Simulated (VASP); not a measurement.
Crystal: Ir.

```
Ir
1.0
     2.75138    0.00000    0.00000
    -1.37569    2.38276    0.00000
     0.00000    0.00000    4.46229
Ir
2
Direct
  0.66667 0.33333 0.75000
  0.33333 0.66667 0.25000
```

This isn't the form of Ir at room conditions, which is fcc.

Base run:

| Property | Result |
| --- | --- |
| Program | VASP 6.6.1 |
| Functional | PBEsol |
| Potentials or basis | VASP PAW PBE potentials, release 64 (Ir) |
| Cutoff | 500 eV |
| k mesh | 11 × 11 × 6 |
| Occupations | fermi-dirac, width 0.025 eV |
| Spin | no spin polarisation |

Its results: band gap on the k mesh zero (bands 9 and 10 overlap by 3.09 eV); pressure -11.7 GPa.

Task: The run is repeated on the same cell with these changes: occupations from fermi-dirac, width 0.025 eV to fermi-dirac, width 0.1 eV. What comes out?

Result: Band gap on the k mesh zero (bands 9 and 10 overlap by 3.09 eV); pressure -11.3 GPa.

Caveats: the cell stands under tension; the PAW data sets were made with another functional, which shifts forces and pressure a little; spin-orbit coupling is left out, which moves the levels of the heavy elements.

Timing: of two timed runs behind this (PBEsol single point; inputs of 2 atoms), the shorter took 17 s of wall time and the longer 20 s, on one MPI rank of Intel Xeon Platinum 8259CL (Skylake/Cascade Lake). Launch command: `mpirun -np 1 vasp_std > vasp.out`. The hosts were shared with other jobs.
